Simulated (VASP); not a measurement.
Wanted: the native input for a VASP 6.6.1 run.

```yaml
Task: G0W0 quasiparticle levels
Functional: PBEsol
Potentials_or_basis: VASP PAW PBE potentials, release 64 (B_GW, N_GW)
Cutoff: 500 eV
k_mesh: 6 × 6 × 4
Occupations: gaussian, width 0.01 eV
Spin: no spin polarisation
Dipole_correction: no
GW_scheme: G0W0
GW_iterations: 1
Cutoff_of_the_response_function: 60
Frequency_points: 48
Empty_bands: 30
Further_INCAR_settings: ALGO = EVGW0; EDIFF = 1e-08; NBANDS = 38
```

The system is BN.

```xyz
4
Lattice="2.5439 0.0000 0.0000 -1.2720 2.2031 0.0000 0.0000 0.0000 4.2078" Properties=species:S:1:pos:R:3 pbc="T T T"
B     1.2720    0.7344    0.0009
B     0.0000    1.4687    2.1048
N     1.2720    0.7344    1.5771
N     0.0000    1.4687    3.6810
```

These files were run (other wordings do the same):

POSCAR

```
BN
1.0
    2.5439493142      0.0000000000      0.0000000000
   -1.2719746571      2.2031247321      0.0000000000
    0.0000000000      0.0000000000      4.2078167785
B N
2 2
Direct
    0.6666666667      0.3333333333      0.0002035741
    0.3333333333      0.6666666667      0.5002035741
    0.6666666667      0.3333333333      0.3747964259
    0.3333333333      0.6666666667      0.8747964259
```

INCAR.step1

```
SYSTEM = BN
  ALGO = Normal
  EDIFF = 1E-8
  ENCUT = 500
  GGA = PS
  ISMEAR = 0
  LASPH = .TRUE.
  LCHARG = .FALSE.
  LREAL = .FALSE.
  LWAVE = .TRUE.
  NELM = 80
  PREC = Accurate
  SIGMA = 0.01
```

INCAR.step2

```
SYSTEM = BN
  ALGO = Exact
  EDIFF = 1E-8
  ENCUT = 500
  GGA = PS
  ISMEAR = 0
  ISTART = 1
  LASPH = .TRUE.
  LCHARG = .FALSE.
  LOPTICS = .TRUE.
  LREAL = .FALSE.
  LWAVE = .TRUE.
  NBANDS = 38
  NELM = 1
  PREC = Accurate
  SIGMA = 0.01
```

INCAR.step3

```
SYSTEM = BN
  ALGO = EVGW0
  EDIFF = 1E-8
  ENCUT = 500
  ENCUTGW = 60
  GGA = PS
  ISMEAR = 0
  ISTART = 1
  LASPH = .TRUE.
  LCHARG = .FALSE.
  LREAL = .FALSE.
  LWAVE = .FALSE.
  NBANDS = 38
  NBANDSGW = 16
  NELMGW = 1
  NOMEGA = 48
  PREC = Accurate
  PRECFOCK = Fast
  SIGMA = 0.01
```

KPOINTS

```
k-points
0
G
  6 6 4
  0 0 0
```

Potentials or basis: VASP PAW PBE potentials, release 64 (B_GW, N_GW).

Run with:

```sh
$ cat potpaw_PBE.64/B_GW/POTCAR potpaw_PBE.64/N_GW/POTCAR > POTCAR
$ cp INCAR.step1 INCAR
$ mpirun -np 1 vasp_std > vasp.out
$ cp INCAR.step2 INCAR
$ mpirun -np 1 vasp_std > vasp.out
$ cp INCAR.step3 INCAR
$ mpirun -np 1 vasp_std > vasp.out
```

Results of the run:

The quasiparticle gap is 6.32 eV and the least direct quasiparticle gap is 10.04 eV. The band gap of the starting levels on the mesh is 4.97 eV and the least direct gap of the starting levels on the mesh is 8.22 eV.

Caveat: the k points lie up to 0.48 Å⁻¹ apart; bands, screening cutoff and mesh are small and nothing is extrapolated, so the quasiparticle values aren't converged.

Run time: 65 s on 1 thread of Intel(R) Xeon(R) 6975P-C (Granite Rapids), with other jobs on the host, peak memory 0.33 GiB.
